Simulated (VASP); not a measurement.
# NiO (Fm-3m) in VASP: a series of runs

Runs on NiO. Level: r2SCAN. Tasks: single point.

All numbers are computed with VASP 6.6.1; they aren't measurements. Logs are shortened: lines on timing, memory, paths and dates and some standing lists are left out, and cuts for length are marked.

**1. The cell of the first run**

It takes space group Fm-3m (No. 225, cubic). The conventional cell has a = 4.178 Å, b = 4.178 Å, c = 4.178 Å, α = 90.00°, β = 90.00°, γ = 90.00°. Within 2.8 Å of Ni (site symmetry m-3m) lie 6 O at 2.09 Å. Within 2.8 Å of O (site symmetry m-3m) lie 6 Ni at 2.09 Å.

**2. Single point, r2SCAN**

POSCAR reads:

```
NiO
1.0
    0.0000000000      2.0891700000      2.0891700000
    2.0891700000      0.0000000000      2.0891700000
    2.0891700000      2.0891700000      0.0000000000
Ni O
1 1
Direct
    0.0000000000      0.0000000000      0.0000000000
    0.5000000000      0.5000000000      0.5000000000
```

INCAR.step1 reads:

```
  ALGO = Normal
  EDIFF = 1E-5
  ENCUT = 660
  GGA = PE
  GGA_COMPAT = False
  ISMEAR = -1
  LASPH = True
  LCHARG = False
  LREAL = False
  LWAVE = True
  NBANDS = 15
  NELM = 120
  PREC = Accurate
  SIGMA = 0.1
```

INCAR.step2 reads:

```
  ALGO = Normal
  EDIFF = 1E-6
  ENCUT = 660
  GGA_COMPAT = False
  ISIF = 2
  ISMEAR = -1
  ISTART = 1
  LASPH = True
  LCHARG = True
  LELF = True
  LMIXTAU = True
  LREAL = False
  LVHAR = True
  LWAVE = False
  METAGGA = R2SCAN
  NBANDS = 15
  NELM = 120
  PREC = Accurate
  SIGMA = 0.1
```

KPOINTS reads:

```
k-points
0
Gamma
  2 2 2
```

Potentials or basis: VASP PAW PBE potentials, release 64 (Ni, O).

Command:

```
> cat potpaw_PBE.64/Ni/POTCAR potpaw_PBE.64/O/POTCAR > POTCAR
> cp INCAR.step1 INCAR
> mpirun -np 1 vasp_std > vasp.out
> cp INCAR.step2 INCAR
> mpirun -np 1 vasp_std > vasp.out
```

OUTCAR:

```text
EDIFF = 1E-6
   ENCUT = 660
   ISIF = 2
   ISMEAR = -1
   ISTART = 1
   LASPH = True
   LREAL = False
   METAGGA = R2SCAN
   NELM = 120
   PREC = Accurate

 ion  position               nearest neighbor table
   1  0.000  0.000  0.000-   2 2.09   2 2.09   2 2.09   2 2.09   2 2.09   2 2.09
   2  0.500  0.500  0.500-   1 2.09   1 2.09   1 2.09   1 2.09   1 2.09   1 2.09

  LATTYP: Found a face centered cubic cell.
 ALAT       =     4.1783400000

  Lattice vectors:

 A1 = (   0.0000000000,   2.0891700000,   2.0891700000)
 A2 = (   2.0891700000,   0.0000000000,   2.0891700000)
 A3 = (   2.0891700000,   2.0891700000,   0.0000000000)

Analysis of symmetry for initial positions (statically):
=====================================================================
 Subroutine PRICEL returns:
 Original cell was already a primitive cell.

 Routine SETGRP: Setting up the symmetry group for a
 face centered cubic supercell.

 Subroutine GETGRP returns: Found 48 space group operations
 (whereof 48 operations were pure point group operations)
 out of a pool of 48 trial point group operations.

The static configuration has the point symmetry O_h .

Analysis of symmetry for dynamics (positions and initial velocities):
=====================================================================
 Subroutine PRICEL returns:
 Original cell was already a primitive cell.

 Routine SETGRP: Setting up the symmetry group for a
 face centered cubic supercell.

 Subroutine GETGRP returns: Found 48 space group operations
 (whereof 48 operations were pure point group operations)
 out of a pool of 48 trial point group operations.

The dynamic configuration has the point symmetry O_h .

 Subroutine INISYM returns: Found 48 space group operations
 (whereof 48 operations are pure point group operations),
 and found     1 'primitive' translations

----------------------------------------------------------------------------------------

                                     Primitive cell

  volume of cell :      18.2369

  direct lattice vectors                    reciprocal lattice vectors
     0.000000000  2.089170000  2.089170000    -0.239329494  0.239329494  0.239329494
     2.089170000  0.000000000  2.089170000     0.239329494 -0.239329494  0.239329494
     2.089170000  2.089170000  0.000000000     0.239329494  0.239329494 -0.239329494

  length of vectors
     2.954532548  2.954532548  2.954532548     0.414530844  0.414530844  0.414530844

  position of ions in fractional coordinates (direct lattice)
     0.000000000  0.000000000  0.000000000
     0.500000000  0.500000000  0.500000000

  ion indices of the primitive-cell ions
   primitive index   ion index
                 1           1
                 2           2

----------------------------------------------------------------------------------------

 KPOINTS: k-points

Automatic generation of k-mesh.
 Grid dimensions read from file:
 generate k-points for:    2    2    2

 Generating k-lattice:

  Cartesian coordinates                     Fractional coordinates (reciprocal lattice)
    -0.119664747  0.119664747  0.119664747     0.500000000  0.000000000  0.000000000
     0.119664747 -0.119664747  0.119664747     0.000000000  0.500000000  0.000000000
     0.119664747  0.119664747 -0.119664747     0.000000000  0.000000000  0.500000000

  Length of vectors
     0.207265422  0.207265422  0.207265422

  Shift w.r.t. Gamma in fractional coordinates (k-lattice)
     0.000000000  0.000000000  0.000000000

 Subroutine IBZKPT returns following result:
 ===========================================

 Found      3 irreducible k-points:

 Following reciprocal coordinates:
            Coordinates               Weight
  0.000000  0.000000  0.000000      1.000000
  0.500000  0.000000  0.000000      4.000000
  0.500000  0.500000  0.000000      3.000000
   k-points           NKPTS =      3   k-points in BZ     NKDIM =      3   number of bands    NBANDS=     15
   number of dos      NEDOS =    301   number of ions     NIONS =      2
   total plane-waves  NPLWV =  21952
   dimension x,y,z NGX =    28 NGY =   28 NGZ =   28
   dimension x,y,z NGXF=    56 NGYF=   56 NGZF=   56
   ions per type =               1   1
   NGX,Y,Z   is equivalent  to a cutoff of  15.76, 15.76, 15.76 a.u.
   NGXF,Y,Z  is equivalent  to a cutoff of  31.51, 31.51, 31.51 a.u.
 SYSTEM =  unknown system
   PREC   = accura    normal or accurate (medium, high low for compatibility)
   ISTART =      1    job   : 0-new  1-cont  2-samecut
   ICHARG =      0    charge: 1-file 2-atom 10-const
   ISPIN  =      1    spin polarized calculation?
   LNONCOLLINEAR =      F non collinear calculations
   LSORBIT =      F    spin-orbit coupling
   LASPH  =      T    aspherical Exc in radial PAW
   ENCUT  =  660.0 eV  48.51 Ry    6.96 a.u.   6.19  6.19  6.19*2*pi/ulx,y,z
   NELM   =    120;   NELMIN=  2; NELMDL=  0     # of ELM steps
   EDIFF  = 0.1E-05   stopping-criterion for ELM
   LREAL  =      F    real-space projection
   EDIFFG = 0.1E-04   stopping-criterion for IOM
   NSW    =      0    number of steps for IOM
   IBRION =     -1    ionic relax: 0-MD 1-quasi-New 2-CG
   NFREE  =      0    steps in history (QN), initial steepest desc. (CG)
   ISIF   =      2    stress and relaxation
   ISYM   =      2    0-nonsym 1-usesym 2-fastsym
   POTIM  = 0.5000    time-step for ionic-motion
   TEBEG  =    0.0;   TEEND  =   0.0 temperature during run
   PSTRESS=    0.0 pullay stress
   NELECT =      16.0000    total number of electrons
   NUPDOWN=      -1.0000    fix difference up-down
   EMIN   =  10.00;   EMAX   =-10.00  energy-range for DOS
   EFERMI =   0.00;   METHOD = LEGACY
   ISMEAR =    -1;   SIGMA  =   0.10  broadening in eV -4-tet -1-fermi 0-gaus
   EFERMI_NEDOS =   21; number of points for ismear=-14 and -15
   IALGO  =     38    algorithm
   IMIX   =      4    mixing-type and parameters
     AMIX     =   0.40;   BMIX     =  1.00
     AMIX_MAG =   1.60;   BMIX_MAG =  1.00
  volume/ion in A,a.u.               =       9.12        61.53
  Fermi-wavevector in a.u.,A,eV,Ry     =   1.567224  2.961624 33.418504  2.456191
  Thomas-Fermi vector in A             =   2.669435
   LORBIT       =      0    0 simple, 1 ext, 2 COOP (PROOUT), +10 PAW based schemes
   METAGGA = R2SCAN    functional components
   LHFCALC =     F    Hartree Fock is set to
   AEXX    =    0.0000 exact exchange contribution
   IVDW    =     0    specifies the selected vdW correction
   LEPSILON=     F    determine dielectric tensor
   LRPA    =     F    only Hartree local field effects (RPA)
 non-spin polarized calculation
  energy-cutoff  :      660.00
  volume of cell :       18.24
 maximum number of plane-waves:       725
 NGX is ok and might be reduce to    28
   NGX = 13   NGY = 13   NGZ = 13

 number of electron      15.9999997 magnetization

 Free energy of the ion-electron system (eV)
  ---------------------------------------------------
  ext. energy  EPLUGINS =         0.00000000
  ---------------------------------------------------
  free energy    TOTEN  =       -19.63399997 eV

  energy without entropy =      -19.63371422  energy(sigma->0) =      -19.63385710

 E-fermi :   8.4023     XC(G=0): -13.3507

 val. band max:        7.5412104342   @ k =   0.5000   0.5000   0.0000
 cond. band min:       9.3586620052   @ k =   0.5000   0.0000   0.0000
 fundamental gap:      1.8174515710
 Fermi energy:         8.4023175116

 k-point     1 :       0.0000    0.0000    0.0000
  band No.  band energies     occupation
      1     -13.9023      2.00000
      2       4.3497      2.00000
      3       4.3497      2.00000
      4       4.3497      2.00000
      5       5.9132      2.00000
      6       5.9132      2.00000
      7       5.9133      2.00000
      8       6.6190      2.00000
      9       6.6191      2.00000
     10       9.8427      0.00000
     11      26.2982      0.00000
     12      27.5114      0.00000
     13      27.5114      0.00000
     14      27.5114      0.00000
     15      31.4199      0.00000

 k-point     2 :       0.5000    0.0000    0.0000
  band No.  band energies     occupation
      1     -12.6144      2.00000
      2      -0.6627      2.00000
      3       2.1445      2.00000
      4       2.1445      2.00000
      5       6.7530      2.00000
      6       6.7530      2.00000
      7       7.0936      2.00000
      8       9.3587      0.00014
      9       9.3587      0.00014
     10      13.9624      0.00000
     11      18.5657      0.00000
     12      22.6875      0.00000
     13      22.6875      0.00000
     14      30.1149      0.00000
     15      34.7605      0.00000

 k-point     3 :       0.5000    0.5000    0.0000
  band No.  band energies     occupation
      1     -12.5497      2.00000
      2       0.5232      2.00000
      3       3.0680      2.00000
      4       3.0680      2.00000
      5       4.9649      2.00000
      6       6.9889      2.00000
      7       6.9889      2.00000
      8       7.0210      2.00000
      9       7.5412      1.99964
     10      14.7715      0.00000
     11      19.0817      0.00000
     12      20.7305      0.00000
     13      25.4741      0.00000
     14      25.4741      0.00000
     15      37.5689      0.00000

------------------------ aborting loop because EDIFF is reached ----------------------------------------

  FORCE on cell =-STRESS in cart. coord.  units (eV):
  Direction    XX          YY          ZZ          XY          YZ          ZX
  --------------------------------------------------------------------------------------
  -------------------------------------------------------------------------------------
  Total       -1.9660392     -1.9660392     -1.9660392     -0.0000000     -0.0000000      0.0000000
  in kB     -172.7234990   -172.7234990   -172.7234990     -0.0000000     -0.0000000      0.0000000
  external PRESSURE =    -172.7234990 kB  Pullay stress =       0.0000000 kB

 VOLUME and BASIS-vectors are now :
 -----------------------------------------------------------------------------
  energy-cutoff  :      660.00
  volume of cell :       18.24
      direct lattice vectors                 reciprocal lattice vectors
     0.000000000  2.089170000  2.089170000    -0.239329494  0.239329494  0.239329494
     2.089170000  0.000000000  2.089170000     0.239329494 -0.239329494  0.239329494
     2.089170000  2.089170000  0.000000000     0.239329494  0.239329494 -0.239329494

 POSITION                                       TOTAL-FORCE (eV/Angst)
 -----------------------------------------------------------------------------------
      0.00000      0.00000      0.00000        -0.000000      0.000000     -0.000000
      2.08917      2.08917      2.08917         0.000000     -0.000000      0.000000
 -----------------------------------------------------------------------------------
    total drift:                                0.000000      0.000000      0.000000

  FREE ENERGIE OF THE ION-ELECTRON SYSTEM (eV)
  ---------------------------------------------------
  free  energy   TOTEN  =       -19.6339999735 eV

  energy  without entropy=      -19.6337142213  energy(sigma->0) =      -19.63385710
```

Run time: 55 s. Hardware: 1 thread of Intel Xeon 8259CL, shared host; peak memory 0.16 GiB.

What came out:

```yaml
Free_energy: -19.6340 eV
Pressure: -17.3 GPa
Band_gap_on_the_k_mesh: zero (bands 8 and 9 overlap by 2.74 eV)
```

Caveat: the k points lie up to 1.30 Å⁻¹ apart, too coarse for converged energies and pressures of a metal; the PAW data sets were made with another functional, which shifts forces and pressure a little; the run has no spin polarisation; semilocal functionals often make such compounds metallic where correlation or magnetic order opens a gap, which also shifts bond lengths. Spin polarisation is off, so any magnetic state and its effect on volume and gap are missing.

**3. Single point, r2SCAN, collinear spin, ferromagnetic start**

POSCAR is that of step 2.

INCAR.step1 reads:

```
  PREC = Accurate
  ENCUT = 660
  ISMEAR = -1
  SIGMA = 0.1
  LREAL = False
  LASPH = True
  NELM = 200
  ISPIN = 2
  MAGMOM = 2 0
  LMAXMIX = 4
  NBANDS = 19
  GGA = PE
  ALGO = Normal
  EDIFF = 1E-5
  LWAVE = True
  LCHARG = False
  GGA_COMPAT = False
```

INCAR.step2 reads:

```
  PREC = Accurate
  ENCUT = 660
  EDIFF = 1E-6
  ISMEAR = -1
  SIGMA = 0.1
  LREAL = False
  LASPH = True
  NELM = 200
  ALGO = Normal
  ISIF = 2
  LWAVE = False
  LCHARG = True
  ISPIN = 2
  MAGMOM = 2 0
  LORBIT = 11
  LMAXMIX = 4
  METAGGA = R2SCAN
  LMIXTAU = True
  LELF = True
  LVHAR = True
  NBANDS = 19
  ISTART = 1
  GGA_COMPAT = False
```

KPOINTS reads:

```
regular mesh
0
Gamma
  2 2 2
```

Potentials or basis: VASP PAW PBE potentials, release 64 (Ni, O).

Command:

```
> cat potpaw_PBE.64/Ni/POTCAR potpaw_PBE.64/O/POTCAR > POTCAR
> cp INCAR.step1 INCAR
> mpirun -np 1 vasp_std > vasp.out
> cp INCAR.step2 INCAR
> mpirun -np 1 vasp_std > vasp.out
```

Run time: 88 s. Hardware: 1 thread of Intel Xeon 8259CL, shared host; peak memory 0.18 GiB.

It converged, with:

```
Free energy                                           : -19.6340 eV
Pressure                                              : -17.3 GPa
Band gap on the k mesh                                : zero (filled and empty bands overlap)
Net moment                                            : 0.00 μB per cell
Valence electrons inside the program's atomic spheres : Ni 9.09; O 4.97
```

Levels at points of the mesh, in eV from the Fermi level:
Spin up:
```csv
k point,band 5,band 6,band 7,band 8,band 9,band 10,band 11,band 12,band 13,band 14
"(0.00, 0.00, 0.00)",-2.49,-2.49,-2.49,-1.78,-1.78,1.44,17.90,19.11,19.11,19.11
"(0.50, 0.00, 0.00)",-1.65,-1.65,-1.31,0.96,0.96,5.56,10.16,14.29,14.29,21.71
"(0.50, 0.50, 0.00)",-3.44,-1.41,-1.41,-1.38,-0.86,6.37,10.68,12.33,17.07,17.07
```
Spin down:
| k point | band 6 | band 7 | band 8 | band 9 | band 10 | band 11 | band 12 | band 13 |
| --- | --- | --- | --- | --- | --- | --- | --- | --- |
| (0.00, 0.00, 0.00) | -2.49 | -2.49 | -1.78 | -1.78 | 1.44 | 17.90 | 19.11 | 19.11 |
| (0.50, 0.00, 0.00) | -1.65 | -1.31 | 0.96 | 0.96 | 5.56 | 10.16 | 14.29 | 14.29 |
| (0.50, 0.50, 0.00) | -1.41 | -1.41 | -1.38 | -0.86 | 6.37 | 10.68 | 12.33 | 17.07 |

Caveat: the k points lie up to 1.30 Å⁻¹ apart, too coarse for converged energies and pressures of a metal; the PAW data sets were made with another functional, which shifts forces and pressure a little; semilocal functionals often make such compounds metallic where correlation or magnetic order opens a gap, which also shifts bond lengths.
